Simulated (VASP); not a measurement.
# BeC3 (R-3m) in VASP: relaxation of cell and atoms with PBE

Aim: the relaxation of cell and atoms of BeC3 with PBE.

All numbers are computed with VASP 6.6.1; they aren't measurements. Logs are shortened: lines on timing, memory, paths and dates and some standing lists are left out, and cuts for length are marked.

## (1) The cell of the first run

It takes space group R-3m (No. 166, trigonal). Conventional cell: a = 3.923 Å, b = 3.923 Å, c = 9.663 Å, α = 90.00°, β = 90.00°, γ = 120.00°. Be (site symmetry -3m) has 14 C at 2.35 to 2.78 Å within 3.1 Å. C (site symmetry -3m) has 8 C at 2.24 to 2.47 Å and 6 Be at 2.78 Å within 3.0 Å. Within 3.1 Å of C (site symmetry 3m) lie 10 C at 2.24 to 3.00 Å and 4 Be at 2.35 to 2.60 Å.

The cell was generated, and may not be a known phase.

## (2) Relaxation of cell and atoms, PBE

Contents of INCAR:

```
SYSTEM = BeC3
  ALGO = Normal
  EDIFF = 1E-7
  EDIFFG = -0.04
  ENCUT = 1300
  GGA = PE
  GGA_COMPAT = .FALSE.
  IBRION = 2
  ISIF = 3
  ISMEAR = 0
  LASPH = .TRUE.
  LCHARG = .FALSE.
  LREAL = .FALSE.
  LWAVE = .FALSE.
  NELM = 120
  NELMIN = 4
  NSW = 90
  PREC = Accurate
  SIGMA = 0.1
```

Contents of KPOINTS:

```
k-points
0
G
  6 6 6
  0 0 0
```

Contents of POSCAR:

```
BeC3
1.0
    1.9613044500      1.1323596500      3.2210590400
   -1.9613044500      1.1323596500      3.2210590400
    0.0000000000     -2.2647193100      3.2210590400
Be C
1 3
Direct
    0.0000000000      0.0000000000      0.0000000000
    0.5000000000      0.5000000000      0.5000000000
    0.7313341400      0.7313341400      0.7313341400
    0.2686658600      0.2686658600      0.2686658600
```

Potentials or basis: VASP PAW PBE potentials, release 64 (Be, C_h).

On the command line:

```sh
cat potpaw_PBE.64/Be/POTCAR potpaw_PBE.64/C_h/POTCAR > POTCAR
mpirun -np 1 vasp_std > vasp.out
```

OUTCAR:

```text
SYSTEM = BeC3
   EDIFF = 1E-7
   EDIFFG = -0.04
   ENCUT = 1300
   GGA = PE
   IBRION = 2
   ISIF = 3
   ISMEAR = 0
   LASPH = .TRUE.
   LREAL = .FALSE.
   NELM = 120
   NELMIN = 4
   NSW = 90
   PREC = Accurate

 ion  position               nearest neighbor table
   1  0.000  0.000  0.000-
   2  0.500  0.500  0.500-
   3  0.731  0.731  0.731-
   4  0.269  0.269  0.269-

  LATTYP: Found a trigonal (rhomboedric) cell.
 ALAT       =     3.9375341093
 COS(alpha) =     0.5037833123

  Lattice vectors:

 A1 = (   1.9613044500,   1.1323596500,   3.2210590400)
 A2 = (  -1.9613044500,   1.1323596500,   3.2210590400)
 A3 = (   0.0000000000,  -2.2647193100,   3.2210590400)

Analysis of symmetry for initial positions (statically):
=====================================================================
 Subroutine PRICEL returns:
 Original cell was already a primitive cell.

 Routine SETGRP: Setting up the symmetry group for a
 trigonal (rhombohedral) supercell.

 Subroutine GETGRP returns: Found 12 space group operations
 (whereof 12 operations were pure point group operations)
 out of a pool of 12 trial point group operations.

The static configuration has the point symmetry D_3d.

Analysis of symmetry for dynamics (positions and initial velocities):
=====================================================================
 Subroutine PRICEL returns:
 Original cell was already a primitive cell.

 Routine SETGRP: Setting up the symmetry group for a
 trigonal (rhombohedral) supercell.

 Subroutine GETGRP returns: Found 12 space group operations
 (whereof 12 operations were pure point group operations)
 out of a pool of 12 trial point group operations.

The dynamic configuration has the point symmetry D_3d.

 Subroutine INISYM returns: Found 12 space group operations
 (whereof 12 operations are pure point group operations),
 and found     1 'primitive' translations

----------------------------------------------------------------------------------------

                                     Primitive cell

  volume of cell :      42.9219

  direct lattice vectors                    reciprocal lattice vectors
     1.961304450  1.132359650  3.221059040     0.254932374  0.147185275  0.103485633
    -1.961304450  1.132359650  3.221059040    -0.254932374  0.147185275  0.103485633
     0.000000000 -2.264719310  3.221059040     0.000000000 -0.294370549  0.103485633

  length of vectors
     3.937534109  3.937534109  3.937534113     0.312030923  0.312030923  0.312030922

  position of ions in fractional coordinates (direct lattice)
     0.000000000  0.000000000  0.000000000
     0.500000000  0.500000000  0.500000000
     0.731334140  0.731334140  0.731334140
     0.268665860  0.268665860  0.268665860

  ion indices of the primitive-cell ions
   primitive index   ion index
                 1           1
                 2           2
                 3           3
                 4           4

----------------------------------------------------------------------------------------

 KPOINTS: k-points

Automatic generation of k-mesh.
 Grid dimensions read from file:
 generate k-points for:    6    6    6

 Generating k-lattice:

  Cartesian coordinates                     Fractional coordinates (reciprocal lattice)
     0.042488729  0.024530879  0.017247606     0.166666667  0.000000000 -0.000000000
    -0.042488729  0.024530879  0.017247606     0.000000000  0.166666667 -0.000000000
     0.000000000 -0.049061758  0.017247605    -0.000000000 -0.000000000  0.166666667

  Length of vectors
     0.052005154  0.052005154  0.052005154

  Shift w.r.t. Gamma in fractional coordinates (k-lattice)
     0.000000000  0.000000000  0.000000000

 Subroutine IBZKPT returns following result:
 ===========================================

 Found     32 irreducible k-points:

 Following reciprocal coordinates:
            Coordinates               Weight
  0.000000  0.000000  0.000000      1.000000
  0.166667  0.000000 -0.000000      6.000000
  0.333333  0.000000  0.000000      6.000000
  0.500000  0.000000  0.000000      3.000000
  0.166667  0.166667  0.000000      6.000000
  0.333333  0.166667  0.000000     12.000000
[... 16 lines left out ...]
  0.500000  0.500000  0.166667      6.000000
 -0.333333  0.500000  0.166667     12.000000
 [... further k-points ...]
   k-points           NKPTS =     32   k-points in BZ     NKDIM =     32   number of bands    NBANDS=     11
   number of dos      NEDOS =    301   number of ions     NIONS =      4
   total plane-waves  NPLWV = 110592
   dimension x,y,z NGX =    48 NGY =   48 NGZ =   48
   dimension x,y,z NGXF=    96 NGYF=   96 NGZF=   96
   ions per type =               1   3
   NGX,Y,Z   is equivalent  to a cutoff of  20.27, 20.27, 20.27 a.u.
   NGXF,Y,Z  is equivalent  to a cutoff of  40.53, 40.53, 40.53 a.u.
 SYSTEM =  BeC3
   PREC   = accura    normal or accurate (medium, high low for compatibility)
   ISTART =      0    job   : 0-new  1-cont  2-samecut
   ICHARG =      2    charge: 1-file 2-atom 10-const
   ISPIN  =      1    spin polarized calculation?
   LNONCOLLINEAR =      F non collinear calculations
   LSORBIT =      F    spin-orbit coupling
   LASPH  =      T    aspherical Exc in radial PAW
   ENCUT  = 1300.0 eV  95.55 Ry    9.77 a.u.  11.58 11.58 11.58*2*pi/ulx,y,z
   NELM   =    120;   NELMIN=  4; NELMDL= -5     # of ELM steps
   EDIFF  = 0.1E-06   stopping-criterion for ELM
   LREAL  =      F    real-space projection
   EDIFFG = -.4E-01   stopping-criterion for IOM
   NSW    =     90    number of steps for IOM
   IBRION =      2    ionic relax: 0-MD 1-quasi-New 2-CG
   NFREE  =      1    steps in history (QN), initial steepest desc. (CG)
   ISIF   =      3    stress and relaxation
   ISYM   =      2    0-nonsym 1-usesym 2-fastsym
   POTIM  = 0.5000    time-step for ionic-motion
   TEBEG  =    0.0;   TEEND  =   0.0 temperature during run
   PSTRESS=    0.0 pullay stress
   NELECT =      14.0000    total number of electrons
   NUPDOWN=      -1.0000    fix difference up-down
   EMIN   =  10.00;   EMAX   =-10.00  energy-range for DOS
   EFERMI =   0.00;   METHOD = LEGACY
   ISMEAR =     0;   SIGMA  =   0.10  broadening in eV -4-tet -1-fermi 0-gaus
   EFERMI_NEDOS =   21; number of points for ismear=-14 and -15
   IALGO  =     38    algorithm
   IMIX   =      4    mixing-type and parameters
     AMIX     =   0.40;   BMIX     =  1.00
     AMIX_MAG =   1.60;   BMIX_MAG =  1.00
  volume/ion in A,a.u.               =      10.73        72.41
  Fermi-wavevector in a.u.,A,eV,Ry     =   1.126915  2.129560 17.278540  1.269937
  Thomas-Fermi vector in A             =   2.263599
   LORBIT       =      0    0 simple, 1 ext, 2 COOP (PROOUT), +10 PAW based schemes
   GGA     = PE    functional components
   LHFCALC =     F    Hartree Fock is set to
   AEXX    =    0.0000 exact exchange contribution
   IVDW    =     0    specifies the selected vdW correction
   LEPSILON=     F    determine dielectric tensor
   LRPA    =     F    only Hartree local field effects (RPA)
 conjugate gradient relaxation of ions
 non-spin polarized calculation
 Gauss-broadening in eV      SIGMA  =   0.10
  energy-cutoff  :     1300.00
  volume of cell :       42.92
 maximum number of plane-waves:      4597
 NGX is ok and might be reduce to    48

--------------------------------------- Ionic step        1  -------------------------------------------

 number of electron      14.0000000 magnetization

 Free energy of the ion-electron system (eV)
  ---------------------------------------------------
  ext. energy  EPLUGINS =         0.00000000
  ---------------------------------------------------
  free energy    TOTEN  =       -17.37437107 eV

  energy without entropy =      -17.36687011  energy(sigma->0) =      -17.37062059

------------------------ aborting loop because EDIFF is reached ----------------------------------------

  FORCE on cell =-STRESS in cart. coord.  units (eV):
  Direction    XX          YY          ZZ          XY          YZ          ZX
  --------------------------------------------------------------------------------------
  -------------------------------------------------------------------------------------
  Total       -8.1674684     -8.1674684     -7.9468359      0.0000000      0.0000000      0.0000000
  in kB     -304.8728217   -304.8728224   -296.6371178      0.0000000      0.0000003      0.0000000
  external PRESSURE =    -302.1275873 kB  Pullay stress =       0.0000000 kB
[... 1120 lines left out ...]
 k-point    24 :      -0.3333    0.5000    0.1667
  band No.  band energies     occupation
      1     -11.9268      2.00000
      2      -9.1769      2.00000
      3      -3.3906      2.00000
      4      -2.7545      2.00000
      5      -1.8823      2.00000
      6      -0.4639      2.00000
      7       2.3813      2.00000
      8       3.2746      0.00000
      9       7.7639      0.00000
     10       9.3350      0.00000
     11       9.9753      0.00000

 [... further k-points ...]

[... ionic steps 4 to 37 ...]

--------------------------------------- Ionic step       38  -------------------------------------------

 number of electron      14.0000000 magnetization

------------------------ aborting loop because EDIFF is reached ----------------------------------------

  FORCE on cell =-STRESS in cart. coord.  units (eV):
  Direction    XX          YY          ZZ          XY          YZ          ZX
  --------------------------------------------------------------------------------------
  -------------------------------------------------------------------------------------
  Total        0.1127722      0.1127722      0.1055982     -0.0000000     -0.0000000      0.0000000
  in kB        3.8483131      3.8483132      3.6035023     -0.0000000     -0.0000000      0.0000000
  external PRESSURE =       3.7667095 kB  Pullay stress =       0.0000000 kB
[... 61 lines left out ...]
  energy  without entropy=      -26.4246368309  energy(sigma->0) =      -26.42911898

--------------------------------------- Ionic step       40  -------------------------------------------

 number of electron      14.0000000 magnetization

 Free energy of the ion-electron system (eV)
  ---------------------------------------------------
  ext. energy  EPLUGINS =         0.00000000
  ---------------------------------------------------
  free energy    TOTEN  =       -26.43418743 eV

  energy without entropy =      -26.42526324  energy(sigma->0) =      -26.42972534

 E-fermi :   2.2849     XC(G=0):  -9.3222

 val. band max:        2.2782397642   @ k =   0.1667   0.1667   0.0000
 cond. band min:       2.3318984380   @ k =  -0.3333  -0.3333   0.1667
 fundamental gap:      0.0536586738
 Fermi energy:         2.2848746134

 k-point     1 :       0.0000    0.0000    0.0000
  band No.  band energies     occupation
      1     -13.1100      2.00000
      2      -9.2251      2.00000
      3      -4.1549      2.00000
      4      -2.1777      2.00000
      5      -0.1358      2.00000
      6      -0.1358      2.00000
      7       1.7867      2.00000
      8       1.7867      2.00000
      9       5.7967      0.00000
     10       5.7967      0.00000
     11       8.9264      0.00000
[... 353 lines left out ...]
  FREE ENERGIE OF THE ION-ELECTRON SYSTEM (eV)
  ---------------------------------------------------
  free  energy   TOTEN  =       -26.4341874326 eV

  energy  without entropy=      -26.4252632397  energy(sigma->0) =      -26.42972534

 reached required accuracy - stopping structural energy minimisation
```

Run time: 13 min. Hardware: 1 thread of Intel Xeon 6975P-C (Granite Rapids), shared host; peak memory 0.41 GiB.

What came out:

- Free energy: -26.4342 eV
- Relaxed volume: 11.81 Å³/atom
- Relaxed cell: a = 3.623 Å, b = 3.623 Å, c = 3.623 Å, α = 93.77°, β = 93.77°, γ = 93.77°
- Space group after relaxing (to 0.1 Å): R-3m (No. 166)
- Pressure after relaxing: 0.0 GPa
- Largest force after relaxing: 0.011 eV/Å
- Band gap on the k mesh: zero (bands 7 and 8 overlap by 2.30 eV)

Forces in eV/Å, atoms in the order of the input:
```
Be   0.000  0.000  0.000
C    0.000  0.000  0.000
C    0.000  0.000  0.011
C    0.000  0.000 -0.011
```

Final structure:
```yaml
crystal:
  lattice:
    - [2.64463, 1.52688, 1.94938]
    - [-2.64463, 1.52688, 1.94938]
    - [0.00000, -3.05376, 1.94938]
  atoms:
    - { symbol: Be, position: [0.00000, 0.00000, 0.00000] }
    - { symbol: C, position: [0.50000, 0.50000, 0.50000] }
    - { symbol: C, position: [0.72064, 0.72064, 0.72064] }
    - { symbol: C, position: [0.27936, 0.27936, 0.27936] }
```

The gap in the log of VASP goes by the Fermi energy; the results here count the filled bands.